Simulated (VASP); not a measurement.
Input of a VASP 6.6.1 run:

File INCAR:

```
ALGO = Normal
DIPOL = 0.5 0.5 0.500
EDIFF = 1E-6
ENCUT = 400
GGA = PE
GGA_COMPAT = False
IDIPOL = 3
ISIF = 2
ISMEAR = 0
IVDW = 12
LASPH = True
LCHARG = False
LDIPOL = True
LREAL = False
LWAVE = False
NBANDS = 20
NELM = 120
NELMDL = -8
PREC = Accurate
SIGMA = 0.1
```

KPOINTS

```
k-points
0
Gamma
  15 15 1
```

Contents of POSCAR:

```
NbSeS
1.0
    3.3098216220      0.0000000000      0.0000000000
   -1.6549108110      2.8663896067      0.0000000000
    0.0000000000      0.0000000000     32.0000000000
Nb S Se
1 1 1
Direct
    0.0000000000      0.0000000000      0.5022996766
    0.3333333333      0.6666666667      0.5502484598
    0.3333333333      0.6666666667      0.4474518634
```

Potentials or basis: VASP PAW PBE potentials, release 64 (Nb_sv, S, Se).

Command:

```sh
$ cat potpaw_PBE.64/Nb_sv/POTCAR potpaw_PBE.64/S/POTCAR potpaw_PBE.64/Se/POTCAR > POTCAR
$ mpirun -np 1 vasp_std > vasp.out
```

(1) Estimate the largest force.

(2) What does it give for the dispersion energy per atom?

## Answers

(1) 0.025 eV/Å.

(2) -0.333 eV.

Caveat: the cell differs from its parent crystal (biaxial strain -0.020, then relaxed in part).

Timing: the PBE+D3(BJ) single point behind this (3 atoms in its input) took 2.5 min of wall time on one MPI rank of Intel Xeon 6975P-C (Granite Rapids). The host was shared, so the time is rough.
